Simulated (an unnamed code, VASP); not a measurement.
**One calculation of B3H4NO5, two programs**

```
B H N O
1.0
     4.88185   -4.40329    0.00000
     4.88185    4.40329    0.00000
    -2.15754    0.00000    8.97975
B H N O
12 16 4 20
Direct
  0.79418 0.79769 0.26730
  0.20231 0.20582 0.23270
  0.20582 0.20231 0.73270
  0.79769 0.79418 0.76730
  0.43168 0.92221 0.31882
  0.07779 0.56832 0.18118
  0.56832 0.07779 0.68118
  0.92221 0.43168 0.81882
  0.11320 0.03297 0.43314
  0.96703 0.88680 0.06686
  0.88680 0.96703 0.56686
  0.03297 0.11320 0.93314
  0.63945 0.14558 0.10920
  0.85442 0.36055 0.39080
  0.36055 0.85442 0.89080
  0.14558 0.63945 0.60920
  0.67864 0.30916 0.99789
  0.69084 0.32136 0.50211
  0.32136 0.69084 0.00211
  0.30916 0.67864 0.49789
  0.50401 0.37632 0.12261
  0.62368 0.49599 0.37739
  0.49599 0.62368 0.87739
  0.37632 0.50401 0.62261
  0.44714 0.20095 0.97492
  0.79905 0.55286 0.52508
  0.55286 0.79905 0.02508
  0.20095 0.44714 0.47492
  0.56928 0.26224 0.05109
  0.73776 0.43072 0.44891
  0.43072 0.73776 0.94891
  0.26224 0.56928 0.55109
  0.90914 0.92657 0.40374
  0.07343 0.09086 0.09626
  0.09086 0.07343 0.59626
  0.92657 0.90914 0.90374
  0.78867 0.89879 0.13720
  0.10121 0.21133 0.36280
  0.21133 0.10121 0.86280
  0.89879 0.78867 0.63720
  0.40654 0.09392 0.25230
  0.90608 0.59346 0.24770
  0.59346 0.90608 0.74770
  0.09392 0.40654 0.75230
  0.59103 0.77424 0.30072
  0.22576 0.40897 0.19928
  0.40897 0.22576 0.69928
  0.77424 0.59103 0.80072
  0.28944 0.88925 0.40531
  0.11075 0.71056 0.09469
  0.71056 0.11075 0.59469
  0.88925 0.28944 0.90531
```

Alike in both runs: task electric field gradients; functional r2SCAN; k mesh 4 × 4 × 3; occupations fermi-dirac, width 0.02 eV; no spin polarisation.

|  | VASP | unnamed code |
| --- | --- | --- |
| version | VASP 6.6.1 | unnamed code |
| potentials or method | VASP PAW PBE potentials, release 64 (B, H, N, O) | plane-wave PAW, scalar-relativistic |
| plane-wave cutoff (eV) | 520 | 500 |
| valence electrons in the cell | 192 | 192 |

|  | VASP | unnamed code | unnamed code less VASP |
| --- | --- | --- | --- |
| gap on the k mesh at the Fermi level (eV) | 6.53 | 6.52 | -0.013 |
| pressure (GPa) | 0.2 | -0.4 | -0.58 |
| traceless stress, the component that is largest in VASP (GPa) | -0.05 | 0.33 | +0.376 |
| rms of the force components (eV/Å) | 0.007 | 0.035 | +0.0276 |
| size of Vzz on the site where it differs most (V/Å²) | 34.1 | 25.6 | -8.43 |

VASP's potentials were made for PBE, not for r2SCAN. Atom by atom the forces differ by 0.035 eV/Å (rms over components).

Time and hardware:

- unnamed code: 267 s of wall time on 1 thread of an Arm Neoverse V1, started by `dft run input.yaml --threads 1 --pin off --max-ram 3072MiB --backend cpu --events-out ev --progress --plain --runs-dir out`.

Each run was timed once on a host shared with other jobs, which can slow it. A time includes anything else that the run computed. The unnamed code was a development build.
